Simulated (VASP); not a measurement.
Write the native input for VASP 6.6.1 that does the following.

| Property | Result |
| --- | --- |
| Task | single point |
| Functional | PBE |
| Potentials or basis | VASP PAW PBE potentials, release 64 (Si, Ge_d) |
| Cutoff | 500 eV |
| k mesh | 3 × 3 × 3 |
| Occupations | gaussian, width 0.2 eV |
| Spin | no spin polarisation |
| Dipole correction | no |
| Further INCAR settings | ALGO = Normal; EDIFF = 1e-06; NBANDS = 53 |

The structure of SiGe6 lies in POSCAR:

```
SiGe6
1.0
    6.3621795054      0.0000000000      0.0000000000
    0.0000000000      6.3621795054      0.0000000000
    0.0000000000      0.0000000000      6.3621795054
Si Ge
1 6
Direct
    0.0000000000      0.0000000000      0.0000000000
    0.2047385892      0.5000000000      0.5000000000
    0.5000000000      0.2047385892      0.5000000000
    0.7952614108      0.5000000000      0.5000000000
    0.5000000000      0.7952614108      0.5000000000
    0.5000000000      0.5000000000      0.2047385892
    0.5000000000      0.5000000000      0.7952614108
```

The cell was generated, and may not be a known phase.

The input as run:

INCAR

```
SYSTEM = SiGe6
PREC = Accurate
ENCUT = 500
EDIFF = 1E-6
ISMEAR = 0
SIGMA = 0.2
LREAL = .FALSE.
LASPH = .TRUE.
NELM = 120
ALGO = Normal
ISIF = 2
LWAVE = .FALSE.
LCHARG = .FALSE.
GGA = PE
NBANDS = 53
GGA_COMPAT = .FALSE.
```

KPOINTS

```
regular mesh
0
G
  3 3 3
  0 0 0
```

Potentials or basis: VASP PAW PBE potentials, release 64 (Si, Ge_d).

Command:

```bash
$ cat potpaw_PBE.64/Si/POTCAR potpaw_PBE.64/Ge_d/POTCAR > POTCAR
$ mpirun -np 1 vasp_std > vasp.out
```

Results of the run:

The pressure is 0.5 GPa and the largest force is 0.086 eV/Å. The band gap on the k mesh is zero (filled and empty bands touch).

Caveat: semilocal functionals underestimate gaps, and a narrow one can read as zero.

Run time: 91 s on 1 thread of Intel(R) Xeon(R) Processor (Emerald Rapids) (shared host), peak memory 0.32 GiB.
